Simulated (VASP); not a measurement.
# AcAs (F-43m) in VASP: a series of runs

Runs on AcAs. Level: PBE. Tasks: single point.

Everything below comes from runs of VASP 6.6.1. Logs are shortened: lines on timing, memory, paths and dates and some standing lists are left out, and cuts for length are marked.

## Step 1: The cell of the first run

It takes space group F-43m (No. 216, cubic). The conventional cell has a = 7.053 Å, b = 7.053 Å, c = 7.053 Å, α = 90.00°, β = 90.00°, γ = 90.00°. Within 4.0 Å of Ac (site symmetry -43m) lie 4 As at 3.05 Å. Within 4.0 Å of As (site symmetry -43m) lie 4 Ac at 3.05 Å.

## Step 2: Single point, PBE (43.85 Å³/atom)

Input file INCAR:

```
PREC = Accurate
ENCUT = 500
EDIFF = 1E-6
ISMEAR = 0
SIGMA = 0.05
LREAL = F
LASPH = T
NELM = 200
ALGO = Normal
ISIF = 2
LWAVE = F
LCHARG = T
GGA = PE
LELF = T
LVHAR = T
NBANDS = 15
GGA_COMPAT = F
LMAXMIX = 6
```

Input file KPOINTS:

```
regular mesh
0
Gamma
  8 8 8
```

Input file POSCAR:

```
AcAs
1.0
    0.0000000000      3.5263467533      3.5263467533
    3.5263467533      0.0000000000      3.5263467533
    3.5263467533      3.5263467533      0.0000000000
Ac As
1 1
Direct
    0.0000000000      0.0000000000      0.0000000000
    0.2500000000      0.2500000000      0.2500000000
```

Potentials or basis: VASP PAW PBE potentials, release 64 (Ac, As).

Launch:

```sh
> cat potpaw_PBE.64/Ac/POTCAR potpaw_PBE.64/As/POTCAR > POTCAR
> mpirun -np 1 vasp_std > vasp.out
```

OUTCAR:

```text
PREC = Accurate
   ENCUT = 500
   EDIFF = 1E-6
   ISMEAR = 0
   LREAL = F
   LASPH = T
   NELM = 200
   ISIF = 2
   GGA = PE

 ion  position               nearest neighbor table
   1  0.000  0.000  0.000-   2 3.05   2 3.05   2 3.05   2 3.05
   2  0.250  0.250  0.250-   1 3.05   1 3.05   1 3.05   1 3.05

  LATTYP: Found a face centered cubic cell.
 ALAT       =     7.0526935066

  Lattice vectors:

 A1 = (   0.0000000000,   3.5263467533,   3.5263467533)
 A2 = (   3.5263467533,   0.0000000000,   3.5263467533)
 A3 = (   3.5263467533,   3.5263467533,   0.0000000000)

Analysis of symmetry for initial positions (statically):
=====================================================================
 Subroutine PRICEL returns:
 Original cell was already a primitive cell.

 Routine SETGRP: Setting up the symmetry group for a
 face centered cubic supercell.

 Subroutine GETGRP returns: Found 24 space group operations
 (whereof 24 operations were pure point group operations)
 out of a pool of 48 trial point group operations.

The static configuration has the point symmetry T_d .

Analysis of symmetry for dynamics (positions and initial velocities):
=====================================================================
 Subroutine PRICEL returns:
 Original cell was already a primitive cell.

 Routine SETGRP: Setting up the symmetry group for a
 face centered cubic supercell.

 Subroutine GETGRP returns: Found 24 space group operations
 (whereof 24 operations were pure point group operations)
 out of a pool of 48 trial point group operations.

The dynamic configuration has the point symmetry T_d .

 Subroutine INISYM returns: Found 24 space group operations
 (whereof 24 operations are pure point group operations),
 and found     1 'primitive' translations

----------------------------------------------------------------------------------------

                                     Primitive cell

  volume of cell :      87.7011

  direct lattice vectors                    reciprocal lattice vectors
     0.000000000  3.526346753  3.526346753    -0.141789800  0.141789800  0.141789800
     3.526346753  0.000000000  3.526346753     0.141789800 -0.141789800  0.141789800
     3.526346753  3.526346753  0.000000000     0.141789800  0.141789800 -0.141789800

  length of vectors
     4.987007404  4.987007404  4.987007404     0.245587137  0.245587137  0.245587137

  position of ions in fractional coordinates (direct lattice)
     0.000000000  0.000000000  0.000000000
     0.250000000  0.250000000  0.250000000

  ion indices of the primitive-cell ions
   primitive index   ion index
                 1           1
                 2           2

----------------------------------------------------------------------------------------

 KPOINTS: regular mesh

Automatic generation of k-mesh.
 Grid dimensions read from file:
 generate k-points for:    8    8    8

 Generating k-lattice:

  Cartesian coordinates                     Fractional coordinates (reciprocal lattice)
    -0.017723725  0.017723725  0.017723725     0.125000000  0.000000000  0.000000000
     0.017723725 -0.017723725  0.017723725     0.000000000  0.125000000  0.000000000
     0.017723725  0.017723725 -0.017723725     0.000000000  0.000000000  0.125000000

  Length of vectors
     0.030698392  0.030698392  0.030698392

  Shift w.r.t. Gamma in fractional coordinates (k-lattice)
     0.000000000  0.000000000  0.000000000

 Subroutine IBZKPT returns following result:
 ===========================================

 Found     29 irreducible k-points:

 Following reciprocal coordinates:
            Coordinates               Weight
  0.000000  0.000000  0.000000      1.000000
  0.125000  0.000000  0.000000      8.000000
  0.250000  0.000000  0.000000      8.000000
  0.375000  0.000000  0.000000      8.000000
  0.500000  0.000000  0.000000      4.000000
  0.125000  0.125000  0.000000      6.000000
[... 16 lines left out ...]
  0.500000  0.250000  0.125000     48.000000
 -0.375000  0.250000  0.125000     24.000000
 [... further k-points ...]
   k-points           NKPTS =     29   k-points in BZ     NKDIM =     29   number of bands    NBANDS=     15
   number of dos      NEDOS =    301   number of ions     NIONS =      2
   total plane-waves  NPLWV =  46656
   dimension x,y,z NGX =    36 NGY =   36 NGZ =   36
   dimension x,y,z NGXF=    72 NGYF=   72 NGZF=   72
   ions per type =               1   1
   NGX,Y,Z   is equivalent  to a cutoff of  12.00, 12.00, 12.00 a.u.
   NGXF,Y,Z  is equivalent  to a cutoff of  24.00, 24.00, 24.00 a.u.
 SYSTEM =  unknown system
   PREC   = accura    normal or accurate (medium, high low for compatibility)
   ISTART =      0    job   : 0-new  1-cont  2-samecut
   ICHARG =      2    charge: 1-file 2-atom 10-const
   ISPIN  =      1    spin polarized calculation?
   LNONCOLLINEAR =      F non collinear calculations
   LSORBIT =      F    spin-orbit coupling
   LASPH  =      T    aspherical Exc in radial PAW
   ENCUT  =  500.0 eV  36.75 Ry    6.06 a.u.   9.09  9.09  9.09*2*pi/ulx,y,z
   NELM   =    200;   NELMIN=  2; NELMDL= -5     # of ELM steps
   EDIFF  = 0.1E-05   stopping-criterion for ELM
   LREAL  =      F    real-space projection
   EDIFFG = 0.1E-04   stopping-criterion for IOM
   NSW    =      0    number of steps for IOM
   IBRION =     -1    ionic relax: 0-MD 1-quasi-New 2-CG
   NFREE  =      0    steps in history (QN), initial steepest desc. (CG)
   ISIF   =      2    stress and relaxation
   ISYM   =      2    0-nonsym 1-usesym 2-fastsym
   POTIM  = 0.5000    time-step for ionic-motion
   TEBEG  =    0.0;   TEEND  =   0.0 temperature during run
   PSTRESS=    0.0 pullay stress
   NELECT =      16.0000    total number of electrons
   NUPDOWN=      -1.0000    fix difference up-down
   EMIN   =  10.00;   EMAX   =-10.00  energy-range for DOS
[... 5 lines left out ...]
     AMIX     =   0.40;   BMIX     =  1.00
     AMIX_MAG =   1.60;   BMIX_MAG =  1.00
  volume/ion in A,a.u.               =      43.85       295.92
  Fermi-wavevector in a.u.,A,eV,Ry     =   0.928496  1.754602 11.729636  0.862104
  Thomas-Fermi vector in A             =   2.054678
   LORBIT       =      0    0 simple, 1 ext, 2 COOP (PROOUT), +10 PAW based schemes
   GGA     = PE    functional components
   LHFCALC =     F    Hartree Fock is set to
   AEXX    =    0.0000 exact exchange contribution
   IVDW    =     0    specifies the selected vdW correction
   LEPSILON=     F    determine dielectric tensor
   LRPA    =     F    only Hartree local field effects (RPA)
 non-spin polarized calculation
 Gauss-broadening in eV      SIGMA  =   0.05
  energy-cutoff  :      500.00
  volume of cell :       87.70
 maximum number of plane-waves:      2252
   NGX = 19   NGY = 19   NGZ = 19

 number of electron      16.0000000 magnetization

 Free energy of the ion-electron system (eV)
  ---------------------------------------------------
  ext. energy  EPLUGINS =         0.00000000
  ---------------------------------------------------
  free energy    TOTEN  =       -10.79860689 eV

  energy without entropy =      -10.79860689  energy(sigma->0) =      -10.79860689

 E-fermi :   2.8507     XC(G=0):  -8.0131

 val. band max:        2.5831662020   @ k =  -0.2500   0.5000   0.2500
 cond. band min:       3.6790847501   @ k =   0.0000   0.0000   0.0000
 fundamental gap:      1.0959185480
 Fermi energy:         2.8507124793

 k-point     1 :       0.0000    0.0000    0.0000
  band No.  band energies     occupation
      1     -32.1159      2.00000
      2     -11.8140      2.00000
      3     -11.8140      2.00000
      4     -11.8140      2.00000
      5      -6.5150      2.00000
      6       1.4447      2.00000
      7       1.4447      2.00000
      8       1.4447      2.00000
      9       3.6791      0.00000
     10       5.7714      0.00000
     11       5.7714      0.00000
     12       7.2646      0.00000
     13       7.2646      0.00000
     14       7.2646      0.00000
     15       8.7270      0.00000

 k-point     2 :       0.1250    0.0000    0.0000
  band No.  band energies     occupation
      1     -32.1152      2.00000
      2     -11.8649      2.00000
      3     -11.8193      2.00000
      4     -11.8193      2.00000
      5      -6.4220      2.00000
      6       1.2654      2.00000
      7       1.5062      2.00000
      8       1.5062      2.00000
      9       4.1644      0.00000
     10       5.6167      0.00000
     11       5.6167      0.00000
     12       7.1584      0.00000
     13       7.5594      0.00000
     14       7.5594      0.00000
     15       8.6590      0.00000

 k-point     3 :       0.2500    0.0000    0.0000
  band No.  band energies     occupation
      1     -32.1132      2.00000
      2     -11.9816      2.00000
      3     -11.8319      2.00000
      4     -11.8319      2.00000
      5      -6.2087      2.00000
      6       1.0974      2.00000
      7       1.6463      2.00000
      8       1.6463      2.00000
      9       5.0534      0.00000
     10       5.5038      0.00000
     11       5.5038      0.00000
     12       7.0827      0.00000
     13       8.0072      0.00000
     14       8.0072      0.00000
     15       8.0853      0.00000

 k-point     4 :       0.3750    0.0000    0.0000
  band No.  band energies     occupation
      1     -32.1113      2.00000
      2     -12.0908      2.00000
      3     -11.8444      2.00000
      4     -11.8444      2.00000
      5      -6.0120      2.00000
      6       1.1770      2.00000
      7       1.7683      2.00000
      8       1.7683      2.00000
      9       5.4833      0.00000
     10       5.7295      0.00000
     11       5.7295      0.00000
     12       6.4294      0.00000
     13       7.5307      0.00000
     14       7.5307      0.00000
     15       7.8769      0.00000
[... 307 lines left out ...]
 k-point    22 :       0.3750    0.2500    0.1250
  band No.  band energies     occupation
      1     -32.1118      2.00000
      2     -12.0256      2.00000
      3     -11.8759      2.00000
      4     -11.8477      2.00000
      5      -6.0481      2.00000
      6       0.9124      2.00000
      7       1.8174      2.00000
      8       1.8863      2.00000
      9       4.7314      0.00000
     10       5.7346      0.00000
     11       6.0726      0.00000
     12       7.0929      0.00000
     13       7.6935      0.00000
     14       7.9901      0.00000
     15       8.2311      0.00000

 k-point    23 :       0.5000    0.2500    0.1250
  band No.  band energies     occupation
      1     -32.1103      2.00000
      2     -12.0905      2.00000
      3     -11.9046      2.00000
      4     -11.8617      2.00000
      5      -5.8866      2.00000
      6       1.0806      2.00000
      7       1.7760      2.00000
      8       2.0583      2.00000
      9       4.7716      0.00000
     10       5.5263      0.00000
     11       6.2625      0.00000
     12       6.9640      0.00000
     13       7.5182      0.00000
     14       7.9482      0.00000
     15       8.3118      0.00000

 k-point    24 :      -0.3750    0.2500    0.1250
  band No.  band energies     occupation
      1     -32.1096      2.00000
      2     -12.1168      2.00000
      3     -11.9148      2.00000
      4     -11.8688      2.00000
      5      -5.8221      2.00000
      6       1.2767      2.00000
      7       1.6675      2.00000
      8       2.1319      2.00000
      9       4.6092      0.00000
     10       5.6392      0.00000
     11       6.1252      0.00000
     12       6.9459      0.00000
     13       7.4809      0.00000
     14       7.8976      0.00000
     15       8.3006      0.00000

 [... further k-points ...]

------------------------ aborting loop because EDIFF is reached ----------------------------------------

  FORCE on cell =-STRESS in cart. coord.  units (eV):
  Direction    XX          YY          ZZ          XY          YZ          ZX
  --------------------------------------------------------------------------------------
  -------------------------------------------------------------------------------------
  Total        0.0027207      0.0027207      0.0027207     -0.0000000      0.0000000     -0.0000000
  in kB        0.0497037      0.0497037      0.0497037     -0.0000000      0.0000000     -0.0000000
  external PRESSURE =       0.0497037 kB  Pullay stress =       0.0000000 kB

 VOLUME and BASIS-vectors are now :
 -----------------------------------------------------------------------------
  energy-cutoff  :      500.00
  volume of cell :       87.70
      direct lattice vectors                 reciprocal lattice vectors
     0.000000000  3.526346753  3.526346753    -0.141789800  0.141789800  0.141789800
     3.526346753  0.000000000  3.526346753     0.141789800 -0.141789800  0.141789800
     3.526346753  3.526346753  0.000000000     0.141789800  0.141789800 -0.141789800

 POSITION                                       TOTAL-FORCE (eV/Angst)
 -----------------------------------------------------------------------------------
      0.00000      0.00000      0.00000        -0.000000     -0.000000     -0.000000
      1.76317      1.76317      1.76317         0.000000      0.000000      0.000000
 -----------------------------------------------------------------------------------
    total drift:                               -0.000000     -0.000000      0.000000

  FREE ENERGIE OF THE ION-ELECTRON SYSTEM (eV)
  ---------------------------------------------------
  free  energy   TOTEN  =       -10.7986068863 eV

  energy  without entropy=      -10.7986068863  energy(sigma->0) =      -10.79860689
```

Wall time 53 s (1 thread of Intel Xeon 8259CL, shared host); peak memory 0.24 GiB.

Results:

```yaml
Free_energy: -10.7986 eV
Pressure: 0.0 GPa
Band_gap_on_the_k_mesh: 1.10 eV (least direct gap 1.47 eV)
```

Caveat: spin-orbit coupling is left out, which moves the levels of the heavy elements.

## Step 3: Single point, PBE (45.46 Å³/atom)

This run uses another cell than the first one, of 45.46 Å³/atom.

Input file INCAR:

```
ALGO = Normal ; EDIFF = 1E-6
ENCUT = 500 ; GGA = PE
GGA_COMPAT = F ; ISIF = 2
ISMEAR = 0 ; LASPH = T
LCHARG = F ; LMAXMIX = 6
LREAL = F ; LWAVE = F
NBANDS = 15 ; NELM = 200
PREC = Accurate ; SIGMA = 0.05
```

Input file KPOINTS:

```
k-points
0
Gamma
  8 8 8
```

Input file POSCAR:

```
AcAs
1.0
    0.0000000000      3.5689457034      3.5689457034
    3.5689457034      0.0000000000      3.5689457034
    3.5689457034      3.5689457034      0.0000000000
Ac As
1 1
Direct
    0.0000000000      0.0000000000      0.0000000000
    0.2500000000      0.2500000000      0.2500000000
```

Potentials or basis: VASP PAW PBE potentials, release 64 (Ac, As).

Launch:

```sh
> cat potpaw_PBE.64/Ac/POTCAR potpaw_PBE.64/As/POTCAR > POTCAR
> mpirun -np 1 vasp_std > vasp.out
```

Run time: 66 s. Hardware: 1 thread of Intel Xeon 8259CL, shared host; peak memory 0.27 GiB.

The run converged. Its results:

```yaml
Free_energy: -10.7855 eV
Pressure: -1.3 GPa
Band_gap_on_the_k_mesh: 1.07 eV (least direct gap 1.49 eV)
```

Levels at points of the mesh, in eV from the valence-band top:
| k point | band 4 | band 5 | band 6 | band 7 | band 8 | band 9 | band 10 | band 11 | band 12 | band 13 |
| --- | --- | --- | --- | --- | --- | --- | --- | --- | --- | --- |
| (0.00, 0.00, 0.00) | -14.48 | -9.01 | -1.06 | -1.06 | -1.06 | 1.07 | 3.15 | 3.15 | 4.64 | 4.64 |
| (0.50, 0.00, 0.00) | -14.51 | -8.49 | -1.27 | -0.71 | -0.71 | 2.88 | 3.29 | 3.45 | 3.45 | 4.31 |
| (0.50, 0.50, 0.00) | -14.56 | -8.30 | -1.91 | -0.02 | -0.02 | 1.55 | 2.91 | 4.21 | 4.21 | 4.34 |

Caveat: spin-orbit coupling is left out, which moves the levels of the heavy elements.
